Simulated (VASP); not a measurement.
# Mg in VASP: a series of runs, part 2 of 2

VASP 6.6.1. The steps go on from the part before.

### 3 Single point, LDA (strain -0.025 along x and y, -0.025 along z)

Input file INCAR:

```
SYSTEM = Mg
  PREC = Accurate
  ENCUT = 520
  EDIFF = 1E-6
  ISMEAR = 0
  SIGMA = 0.15
  LREAL = .False.
  LASPH = .True.
  NELM = 80
  ALGO = Normal
  ISIF = 2
  LWAVE = .False.
  LCHARG = .False.
  GGA = CA
  NBANDS = 7
```

Input file KPOINTS:

```
regular mesh
0
Gamma
  18 18 18
  0 0 0
```

Input file POSCAR:

```
Mg
1.0
   -1.7284453843      1.7284453843      1.7284453843
    1.7284453843     -1.7284453843      1.7284453843
    1.7284453843      1.7284453843     -1.7284453843
Mg
1
Direct
    0.0000000000      0.0000000000      0.0000000000
```

Potentials or basis: VASP PAW LDA potentials, release 64 (Mg).

Launch:

```bash
cat potpaw_LDA.64/Mg/POTCAR > POTCAR
mpirun -np 1 vasp_std > vasp.out
```

OUTCAR:

```text
SYSTEM = Mg
   PREC = Accurate
   ENCUT = 520
   EDIFF = 1E-6
   ISMEAR = 0
   LREAL = .False.
   LASPH = .True.
   NELM = 80
   ISIF = 2
   GGA = CA

 ion  position               nearest neighbor table
   1  0.000  0.000  0.000-

  LATTYP: Found a body centered cubic cell.
 ALAT       =     3.4568907686

  Lattice vectors:

 A1 = (  -1.7284453843,   1.7284453843,   1.7284453843)
 A2 = (   1.7284453843,  -1.7284453843,   1.7284453843)
 A3 = (   1.7284453843,   1.7284453843,  -1.7284453843)

Analysis of symmetry for initial positions (statically):
=====================================================================
 Subroutine PRICEL returns:
 Original cell was already a primitive cell.

 Routine SETGRP: Setting up the symmetry group for a
 body centered cubic supercell.

 Subroutine GETGRP returns: Found 48 space group operations
 (whereof 48 operations were pure point group operations)
 out of a pool of 48 trial point group operations.

The static configuration has the point symmetry O_h .

Analysis of symmetry for dynamics (positions and initial velocities):
=====================================================================
 Subroutine PRICEL returns:
 Original cell was already a primitive cell.

 Routine SETGRP: Setting up the symmetry group for a
 body centered cubic supercell.

 Subroutine GETGRP returns: Found 48 space group operations
 (whereof 48 operations were pure point group operations)
 out of a pool of 48 trial point group operations.

The dynamic configuration has the point symmetry O_h .

 Subroutine INISYM returns: Found 48 space group operations
 (whereof 48 operations are pure point group operations),
 and found     1 'primitive' translations

----------------------------------------------------------------------------------------

                                     Primitive cell

  volume of cell :      20.6551

[... 107 lines left out ...]
  volume/ion in A,a.u.               =      20.66       139.39
  Fermi-wavevector in a.u.,A,eV,Ry     =   0.751754  1.420609  7.689119  0.565134
  Thomas-Fermi vector in A             =   1.848808
   LORBIT       =      0    0 simple, 1 ext, 2 COOP (PROOUT), +10 PAW based schemes
   GGA     = CA    functional components
   LHFCALC =     F    Hartree Fock is set to
   AEXX    =    0.0000 exact exchange contribution
   IVDW    =     0    specifies the selected vdW correction
   LEPSILON=     F    determine dielectric tensor
   LRPA    =     F    only Hartree local field effects (RPA)
 non-spin polarized calculation
 Gauss-broadening in eV      SIGMA  =   0.15
  energy-cutoff  :      520.00
  volume of cell :       20.66
 maximum number of plane-waves:       586
   NGX = 11   NGY = 11   NGZ = 11

 number of electron       2.0000000 magnetization

 Free energy of the ion-electron system (eV)
  ---------------------------------------------------
  ext. energy  EPLUGINS =         0.00000000
  ---------------------------------------------------
  free energy    TOTEN  =        -1.78001772 eV

  energy without entropy =       -1.77596885  energy(sigma->0) =       -1.77799329

 E-fermi :   3.0697     XC(G=0):  -9.0305

 val. band max:        3.0421974894   @ k =  -0.4444   0.5000   0.1111
 cond. band min:       3.0862145360   @ k =  -0.4444   0.4444   0.3333
 fundamental gap:      0.0440170466
 Fermi energy:         3.0697026521

 k-point     1 :       0.0000    0.0000    0.0000
  band No.  band energies     occupation
      1      -4.3415      2.00000
      2      16.6999      0.00000
      3      16.6999      0.00000
      4      16.6999      0.00000
      5      18.9105      0.00000
      6      18.9105      0.00000
      7      19.3495      0.00000
[... 221 lines left out ...]
 k-point    24 :       0.3889    0.1111    0.0000
  band No.  band energies     occupation
      1       0.7084      2.00000
      2       3.4318      0.00064
      3       9.7782      0.00000
      4      12.5788      0.00000
      5      15.2083      0.00000
      6      17.7965      0.00000
      7      21.4521      0.00000

 [... further k-points ...]

------------------------ aborting loop because EDIFF is reached ----------------------------------------

  FORCE on cell =-STRESS in cart. coord.  units (eV):
  Direction    XX          YY          ZZ          XY          YZ          ZX
  --------------------------------------------------------------------------------------
  -------------------------------------------------------------------------------------
  Total        0.1976649      0.1976649      0.1976649     -0.0000000      0.0000000      0.0000000
  in kB       15.3325106     15.3325106     15.3325106     -0.0000000      0.0000000      0.0000000
  external PRESSURE =      15.3325106 kB  Pullay stress =       0.0000000 kB

 VOLUME and BASIS-vectors are now :
 -----------------------------------------------------------------------------
  energy-cutoff  :      520.00
  volume of cell :       20.66
      direct lattice vectors                 reciprocal lattice vectors
    -1.728445384  1.728445384  1.728445384     0.000000000  0.289277292  0.289277292
     1.728445384 -1.728445384  1.728445384     0.289277292  0.000000000  0.289277292
     1.728445384  1.728445384 -1.728445384     0.289277292  0.289277292  0.000000000

 POSITION                                       TOTAL-FORCE (eV/Angst)
 -----------------------------------------------------------------------------------
      0.00000      0.00000      0.00000        -0.000000     -0.000000      0.000000
 -----------------------------------------------------------------------------------
    total drift:                                0.000000      0.000000      0.000000

  FREE ENERGIE OF THE ION-ELECTRON SYSTEM (eV)
  ---------------------------------------------------
  free  energy   TOTEN  =        -1.7800177245 eV

  energy  without entropy=       -1.7759688526  energy(sigma->0) =       -1.77799329
```

stdout:

```text
POSCAR found type information on POSCAR Mg
 POSCAR found :  1 types and       1 ions
 scaLAPACK will be used
 LDA part: xc-table for (Slater(with rela. corr.)+CA(PZ))
 , standard interpolation
 POSCAR, INCAR and KPOINTS ok, starting setup
 FFT: planning ... GRIDC
 FFT: planning ... GRID_SOFT
 FFT: planning ... GRID
 WAVECAR not read
 entering main loop
```

Run time: 5.2 s. Hardware: 1 thread of Intel Xeon 8481C, shared host; peak memory 0.15 GiB.

Results:

* Free energy: -1.7800 eV
* Pressure: 1.5 GPa
* Band gap on the k mesh: zero (bands 1 and 2 overlap by 5.02 eV)

Levels at points of the mesh, in eV from the Fermi level:
```
           k point  band 1  band 2  band 3  band 4  band 5  band 6
(0.00, 0.00, 0.00)   -7.41   13.63   13.63   13.63   15.84   15.84
(0.50, 0.00, 0.00)   -1.62   -0.94    8.99   10.02   10.88   12.30
(0.50, 0.50, 0.50)    4.08    4.08    4.13    4.13    4.13    8.43
```

Caveat: the cell differs from its parent crystal (strain -0.025 along x and y, -0.025 along z).

### 4 Single point, LDA (strain -0.025 along x and y, -0.050 along z)

Input file INCAR:

```
SYSTEM = Mg
PREC = Accurate ; ENCUT = 520
EDIFF = 1E-6 ; ISMEAR = 0
SIGMA = 0.15 ; LREAL = .FALSE.
LASPH = .TRUE. ; NELM = 60
ALGO = Fast ; ISIF = 2
LWAVE = .FALSE. ; LCHARG = .FALSE.
NBANDS = 7
```

Input file KPOINTS:

```
Automatic mesh
0
G
  18 18 18
  0 0 0
```

Input file POSCAR:

```
Mg
1.0
   -1.7284453843      1.7284453843      1.6841262719
    1.7284453843     -1.7284453843      1.6841262719
    1.7284453843      1.7284453843     -1.6841262719
Mg
1
Direct
    0.0000000000      0.0000000000      0.0000000000
```

Potentials or basis: VASP PAW LDA potentials, release 64 (Mg).

Launch:

```bash
cat potpaw_LDA.64/Mg/POTCAR > POTCAR
mpirun -np 1 vasp_std > vasp.out
```

OUTCAR:

```text
SYSTEM = Mg
   PREC = Accurate
   ENCUT = 520
   EDIFF = 1E-6
   ISMEAR = 0
   LREAL = .FALSE.
   LASPH = .TRUE.
   NELM = 60
   ISIF = 2

 ion  position               nearest neighbor table
   1  0.000  0.000  0.000-

  LATTYP: Found a body centered tetragonal cell.
 ALAT       =     3.4568907686
 C/A-ratio  =     0.9743589744

  Lattice vectors:

 A1 = (  -1.7284453843,   1.7284453843,   1.6841262719)
 A2 = (   1.7284453843,  -1.7284453843,   1.6841262719)
 A3 = (   1.7284453843,   1.7284453843,  -1.6841262719)

Analysis of symmetry for initial positions (statically):
=====================================================================
 Subroutine PRICEL returns:
 Original cell was already a primitive cell.

 Routine SETGRP: Setting up the symmetry group for a
 body centered tetragonal supercell.

 Subroutine GETGRP returns: Found 16 space group operations
 (whereof 16 operations were pure point group operations)
 out of a pool of 16 trial point group operations.

The static configuration has the point symmetry D_4h.

Analysis of symmetry for dynamics (positions and initial velocities):
[... 159 lines left out ...]
 E-fermi :   3.2154     XC(G=0):  -9.1179

 val. band max:        3.2148657134   @ k =   0.3889   0.2222   0.0000
 cond. band min:       3.2247922589   @ k =   0.5000   0.5000   0.2778
 fundamental gap:      0.0099265455
 Fermi energy:         3.2154265786

 k-point     1 :       0.0000    0.0000    0.0000
  band No.  band energies     occupation
      1      -4.3116      2.00000
      2      16.6640      0.00000
      3      17.2249      0.00000
      4      17.2249      0.00000
      5      18.9546      0.00000
      6      19.5977      0.00000
      7      19.6736      0.00000
[... 221 lines left out ...]
 k-point    24 :      -0.2222    0.0556    0.0000
  band No.  band energies     occupation
      1      -3.2860      2.00000
      2      11.3839      0.00000
      3      13.3392      0.00000
      4      15.0923      0.00000
      5      16.4515      0.00000
      6      18.1971      0.00000
      7      20.1997      0.00000

 [... further k-points ...]

------------------------ aborting loop because EDIFF is reached ----------------------------------------

  FORCE on cell =-STRESS in cart. coord.  units (eV):
  Direction    XX          YY          ZZ          XY          YZ          ZX
  --------------------------------------------------------------------------------------
  -------------------------------------------------------------------------------------
  Total        0.3470462      0.3470462      0.3567338      0.0000000     -0.0000000      0.0000000
  in kB       27.6281548     27.6281548     28.3993780      0.0000000     -0.0000000      0.0000000
  external PRESSURE =      27.8852292 kB  Pullay stress =       0.0000000 kB

 VOLUME and BASIS-vectors are now :
 -----------------------------------------------------------------------------
  energy-cutoff  :      520.00
  volume of cell :       20.13
      direct lattice vectors                 reciprocal lattice vectors
    -1.728445384  1.728445384  1.684126272     0.000000000  0.289277292  0.296889852
     1.728445384 -1.728445384  1.684126272     0.289277292  0.000000000  0.296889852
     1.728445384  1.728445384 -1.684126272     0.289277292  0.289277292  0.000000000

 POSITION                                       TOTAL-FORCE (eV/Angst)
 -----------------------------------------------------------------------------------
      0.00000      0.00000      0.00000         0.000000      0.000000     -0.000000
 -----------------------------------------------------------------------------------
    total drift:                                0.000000      0.000000      0.000000

  FREE ENERGIE OF THE ION-ELECTRON SYSTEM (eV)
  ---------------------------------------------------
  free  energy   TOTEN  =        -1.7729317144 eV

  energy  without entropy=       -1.7688278427  energy(sigma->0) =       -1.77087978
```

OSZICAR:

```text
N       E                     dE             d eps       ncg     rms          rms(c)
DAV:   1    -0.109114454515E+01   -0.10911E+01   -0.83047E+02  7448   0.197E+02
DAV:   2    -0.178341398191E+01   -0.69227E+00   -0.66517E+00  9079   0.117E+01
DAV:   3    -0.178567706451E+01   -0.22631E-02   -0.22626E-02  8351   0.744E-01
DAV:   4    -0.178568031054E+01   -0.32460E-05   -0.32460E-05  9611   0.215E-02
DAV:   5    -0.178568031847E+01   -0.79286E-08   -0.81205E-08  8498   0.664E-04    0.659E-01
RMM:   6    -0.177842616117E+01    0.72542E-02   -0.17934E-04  6724   0.754E-02    0.418E-01
RMM:   7    -0.177293271199E+01    0.54934E-02   -0.73295E-04  6936   0.151E-01    0.206E-02
RMM:   8    -0.177293196831E+01    0.74368E-06   -0.42009E-05  7065   0.350E-02    0.516E-03
RMM:   9    -0.177293171444E+01    0.25387E-06   -0.25148E-06  7401   0.930E-03
   1 F= -.17729317E+01 E0= -.17708798E+01  d E =-.410387E-02
```

Run time: 13 s. Hardware: 1 thread of Intel Xeon 8481C, shared host; peak memory 0.18 GiB.

Results:

| Item | Value |
| --- | --- |
| Free energy | -1.7729 eV |
| Pressure | 2.8 GPa |
| Band gap on the k mesh | zero (bands 1 and 2 overlap by 5.01 eV) |

Caveat: the cell differs from its parent crystal (strain -0.025 along x and y, -0.050 along z).

### 5 Overview

| cell | gap on the mesh (eV) | pressure (GPa) |
| --- | --- | --- |
| a = 3.199 Å, angles 108.8, 108.8, 110.8°, 1 atom | none | -4.6 |
| a = 2.994 Å, angles 109.5°, 1 atom | none | 1.5 |
| a = 2.968 Å, angles 108.8, 108.8, 110.9°, 1 atom | none | 2.8 |

Alike in all rows: task single point; level LDA; potentials or basis VASP PAW LDA potentials, release 64 (Mg); no spin polarisation; k mesh 18 × 18 × 18; cutoff (eV) 520; smearing gaussian 0.15 eV.

Caveats: the cell stands under tension (at least some runs).

Absolute energies hang on the potentials; compare differences alone.

The gap in the log of VASP goes by the Fermi energy; the results here count the filled bands.